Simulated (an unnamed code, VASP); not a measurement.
## One calculation of Si3HS, two programs

```
Si S H
1.0
     3.86763    0.00000    0.00000
    -1.93382    3.34947    0.00000
     0.00000    0.00000   25.80533
Si S H
6 2 2
Direct
  0.01024 0.00520 0.36270
  0.67625 0.33818 0.39295
  0.66672 0.33336 0.48469
  0.33328 0.66663 0.51531
  0.32375 0.66182 0.60705
  0.98976 0.99480 0.63730
  0.94031 0.96976 0.72114
  0.05969 0.03025 0.27886
  0.34095 0.16981 0.72996
  0.65905 0.83019 0.27004
```

Alike in both runs: functional PBE; k mesh 9 × 9 × 1; occupations gaussian, width 0.03 eV; no spin polarisation.

The unnamed code relaxed the structure, and its values are those at the end. VASP's run is a single point on that final structure, the one shown.

|  | VASP | unnamed code |
| --- | --- | --- |
| version | VASP 6.6.1 | unnamed code |
| potentials or method | VASP PAW PBE potentials, release 64 (Si, S, H) | scalar-relativistic, plane waves, PAW |
| plane-wave cutoff (eV) | 400 | 420 |
| valence electrons in the cell | 38 | 38 |

The unnamed code gave:

* gap on the k mesh at the Fermi level (eV): 0.75
* least direct gap on the mesh (eV): 1.27
* rms of the force components (eV/Å): 0.000

Question: What did VASP give for the same quantities?

Answer: gap on the k mesh at the Fermi level (eV): 0.75; least direct gap on the mesh (eV): 1.28; rms of the force components (eV/Å): 0.016.

With one functional, cell and mesh, what is left measures potentials, basis and numerics.

Time and hardware:

- unnamed code: 6.2 min of wall time on 2 threads of an AMD EPYC 7R43 (Zen 3), started by `dft run input.yaml --threads 2 --pin off --max-ram 5120MiB --backend cpu --events-out ev --progress --plain --runs-dir out`.

Each time is that of a single run on a host shared with other jobs, which can slow it. The unnamed code's time covers its whole relaxation, of 10 steps. The unnamed code was a development build.
